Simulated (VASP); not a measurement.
Set up this calculation in VASP 6.6.1, as the native input.

```
Task                   : single point
Functional             : PBE
Potentials or basis    : VASP PAW PBE potentials, release 64 (Nb_sv, C)
Cutoff                 : 600 eV
k mesh                 : 6 × 6 × 6
Occupations            : gaussian, width 0.2 eV
Spin                   : no spin polarisation
Dipole correction      : no
Further INCAR settings : ALGO = Normal; EDIFF = 1e-06; NBANDS = 18
```

The structure of NbC2 lies in POSCAR:

```
NbC2
1.0
   -2.1693914135      2.1693914135      1.5581655903
    2.1693914135     -2.1693914135      1.5581655903
    2.1693914135      2.1693914135     -1.5581655903
Nb C
1 2
Direct
    0.3728711528      0.3728711528      0.0000000000
    0.6231802736      0.1231802736      0.5000000000
    0.1231802736      0.6231802736      0.5000000000
```

The cell was generated, and may not be a known phase.

The input as run:

INCAR

```
SYSTEM = NbC2
  PREC = Accurate
  ENCUT = 600
  EDIFF = 1E-6
  ISMEAR = 0
  SIGMA = 0.2
  LREAL = .FALSE.
  LASPH = .TRUE.
  NELM = 120
  ALGO = Normal
  ISIF = 2
  LWAVE = .FALSE.
  LCHARG = .TRUE.
  GGA = PE
  LELF = .TRUE.
  LVHAR = .TRUE.
  NBANDS = 18
  GGA_COMPAT = .FALSE.
```

KPOINTS

```
regular mesh
0
G
  6 6 6
  0 0 0
```

Potentials or basis: VASP PAW PBE potentials, release 64 (Nb_sv, C).

Launch:

```bash
$ cat potpaw_PBE.64/Nb_sv/POTCAR potpaw_PBE.64/C/POTCAR > POTCAR
$ mpirun -np 1 vasp_std > vasp.out
```

It gave:

```yaml
Pressure: -0.7 GPa
Largest_force: 0.003 eV/Å
Band_gap_on_the_k_mesh: zero (an odd number of electrons rules out a gap without spin polarisation)
```

Caveat: the k points lie up to 0.41 Å⁻¹ apart, too coarse for converged energies and pressures of a metal; an odd number of electrons without spin polarisation forces a metal; a magnetic or distorted state may lie lower.

It took 16 s on 1 thread of Intel Xeon 8481C, with other jobs on the host, peak memory 0.16 GiB.
